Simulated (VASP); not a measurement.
Set up this calculation in VASP 6.6.1, as the native input.

```
Task                   : single point
Functional             : PBE
Potentials or basis    : VASP PAW PBE potentials, release 64 (Ga_d, As)
Cutoff                 : 500 eV
k mesh                 : 7 × 7 × 7
Occupations            : fermi-dirac, width 0.1 eV
Spin                   : no spin polarisation
Dipole correction      : no
Further INCAR settings : ALGO = Normal; EDIFF = 1e-06; NBANDS = 16
```

The structure of GaAs lies in POSCAR:

```
GaAs
1.0
    0.0000000000      2.8750910000      2.8750910000
    2.8750910000      0.0000000000      2.8750910000
    2.8750910000      2.8750910000      0.0000000000
Ga As
1 1
Direct
    0.0000000000      0.0000000000      0.0000000000
    0.2500000000      0.2500000000      0.2500000000
```

The input as run:

INCAR

```
SYSTEM = GaAs
  PREC = Accurate
  ENCUT = 500
  EDIFF = 1E-6
  ISMEAR = -1
  SIGMA = 0.1
  LREAL = .False.
  LASPH = .True.
  NELM = 120
  ALGO = Normal
  ISIF = 2
  LWAVE = .False.
  LCHARG = .False.
  GGA = PE
  NBANDS = 16
  GGA_COMPAT = .False.
```

KPOINTS

```
regular mesh
0
Gamma
  7 7 7
  0 0 0
```

Potentials or basis: VASP PAW PBE potentials, release 64 (Ga_d, As).

The run is started by

```sh
$ cat potpaw_PBE.64/Ga_d/POTCAR potpaw_PBE.64/As/POTCAR > POTCAR
$ mpirun -np 1 vasp_std > vasp.out
```

Results of the run:

```yaml
Pressure: 0.0 GPa
Band_gap_on_the_k_mesh: 0.14 eV
```

Caveat: semilocal functionals underestimate gaps, and a narrow one can read as zero.

Run time: 19 s on 1 thread of Intel Xeon 8481C (shared host), peak memory 0.17 GiB.
